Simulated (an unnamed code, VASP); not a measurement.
# GdTl3: VASP beside the unnamed code

```
Gd Tl
1.0
     4.69000    0.00000    0.00000
     0.00000    4.69000    0.00000
     0.00000    0.00000    4.69000
Gd Tl
1 3
Cartesian
  0.0000 0.0000 0.0000
  0.0000 2.3450 2.3450
  2.3450 0.0000 2.3450
  2.3450 2.3450 0.0000
```

Alike in both runs: task single point; functional PBEsol; k mesh 6 × 6 × 6; occupations fermi-dirac, width 0.05 eV; collinear spin.

```csv
,VASP,unnamed code
version,VASP 6.6.1,unnamed code
potentials or method,"VASP PAW PBE potentials, release 64 (Gd, Tl_d), cutoff 520 eV","all-electron LAPW, scalar-relativistic"
```

The unnamed code gave:

```
pressure (GPa)                                                : 0.2
net moment per atom (μB)                                      : 1.77
size of the moment on the site where the two differ most (μB) : 7.03
```

Question: Which values does VASP return?

Answer: Pressure (GPa): 0.2; net moment per atom (μB): 1.77; size of the moment on the site where the two differ most (μB): 6.80.

VASP's potentials were made for PBE, not for PBEsol. Site moments also hang on the region over which each program counts them. The unnamed code ran all-electron here, and VASP with PAW potentials.

Neither program's run includes spin-orbit coupling.

Cost of the runs:

|  | VASP | unnamed code |
| --- | --- | --- |
| wall time | not given | 45 s |
| run on | 1 core | 2 threads |
| processor | AMD EPYC 9R45 (Zen 5) | Arm Neoverse V2 |
| launch command | `mpirun -np 1 vasp_std > vasp.out` | `dft run input.yaml --threads 2 --pin off --max-ram 6144MiB --backend cpu --events-out ev --progress --plain --runs-dir out` |

Each time is that of a single run on a shared host, so it is rough. A run may also have computed things that aren't shown. The unnamed code was a development build.
